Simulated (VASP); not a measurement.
Set up this calculation in VASP 6.6.1, as the native input.

```
Task                               : relaxation of cell and atoms
Functional                         : HSE06
Potentials or basis                : VASP PAW PBE potentials, release 64 (Ag, Cl)
Cutoff                             : 600 eV
k mesh                             : 4 × 4 × 4
Occupations                        : fermi-dirac, width 0.02 eV
Spin                               : no spin polarisation
Dipole correction                  : no
Grid for exact exchange (PRECFOCK) : Normal
Further INCAR settings             : ALGO = Normal; EDIFF = 1e-06; IBRION = 2; EDIFFG = -0.005; NSW = 80; ISIF = 3
Share of exact exchange            : 0.25
Screening parameter                : 0.2079 1/Å
```

The system is AgCl.

```
Ag Cl
1.0
     0.00000    2.99326    2.99326
     2.99326    0.00000    2.99326
     2.99326    2.99326    0.00000
Ag Cl
1 1
Cartesian
  0.0000 0.0000 0.0000
  1.4966 1.4966 1.4966
```

These files were run (other wordings do the same):

POSCAR

```
AgCl
1.0
    0.0000000000      2.9932645783      2.9932645783
    2.9932645783      0.0000000000      2.9932645783
    2.9932645783      2.9932645783      0.0000000000
Ag Cl
1 1
Direct
    0.0000000000      0.0000000000      0.0000000000
    0.2500000000      0.2500000000      0.2500000000
```

INCAR.step1

```
SYSTEM = AgCl
PREC     = Accurate       ! precision mode
ENCUT    = 600            ! plane-wave cutoff, eV
EDIFF    = 1E-5           ! SCF threshold, eV
ISMEAR   = -1             ! smearing method
SIGMA    = 0.02           ! smearing width, eV
LREAL    = .False.        ! projectors in reciprocal space
LASPH    = .True.         ! aspherical terms in the spheres
NELM     = 100            ! most SCF steps
ALGO     = Normal         ! electronic algorithm
LWAVE    = .True.         ! write WAVECAR
LCHARG   = .False.        ! write CHGCAR
GGA      = PE             ! functional
NBANDS   = 16             ! bands
```

INCAR.step2

```
SYSTEM = AgCl
PREC     = Accurate       ! precision mode
ENCUT    = 600            ! plane-wave cutoff, eV
EDIFF    = 1E-6           ! SCF threshold, eV
ISMEAR   = -1             ! smearing method
SIGMA    = 0.02           ! smearing width, eV
LREAL    = .False.        ! projectors in reciprocal space
LASPH    = .True.         ! aspherical terms in the spheres
NELM     = 100            ! most SCF steps
ALGO     = Normal         ! electronic algorithm
ISIF     = 3              ! what is computed and relaxed
LWAVE    = .False.        ! write WAVECAR
LCHARG   = .False.        ! write CHGCAR
GGA      = PE             ! functional
LHFCALC  = .True.         ! exact exchange
HFSCREEN = 0.2079         ! screening, 1/A
PRECFOCK = Normal       
IBRION   = 2              ! ionic algorithm
NSW      = 80             ! ionic steps
EDIFFG   = -0.005         ! ionic threshold
ISTART   = 1
```

KPOINTS

```
regular mesh
0
Gamma
  4 4 4
  0 0 0
```

Potentials or basis: VASP PAW PBE potentials, release 64 (Ag, Cl).

Command:

```sh
$ cat potpaw_PBE.64/Ag/POTCAR potpaw_PBE.64/Cl/POTCAR > POTCAR
$ cp INCAR.step1 INCAR
$ mpirun -np 1 vasp_std > vasp.out
$ cp INCAR.step2 INCAR
$ mpirun -np 1 vasp_std > vasp.out
```

It gave:

The relaxed volume is 27.65 Å³/atom. The relaxed cell is a = 4.276 Å, b = 4.276 Å, c = 4.276 Å, α = 60.00°, β = 60.00°, γ = 60.00°, the space group after relaxing (to 0.1 Å) is F-43m (No. 216) and the energy gained by relaxing is 2.6 meV/atom. The ionic steps are 3, the pressure after relaxing is 0.0 GPa and the band gap on the k mesh is 2.74 eV.

Caveat: the k points lie up to 0.45 Å⁻¹ apart in the final cell; the structure was generated, so it needn't be the stable form of AgCl; the PAW data sets were made with another functional, which shifts forces and pressure a little.

Run time: 49 min on 1 thread of Intel Xeon 8259CL, with other jobs on the host, peak memory 0.34 GiB.
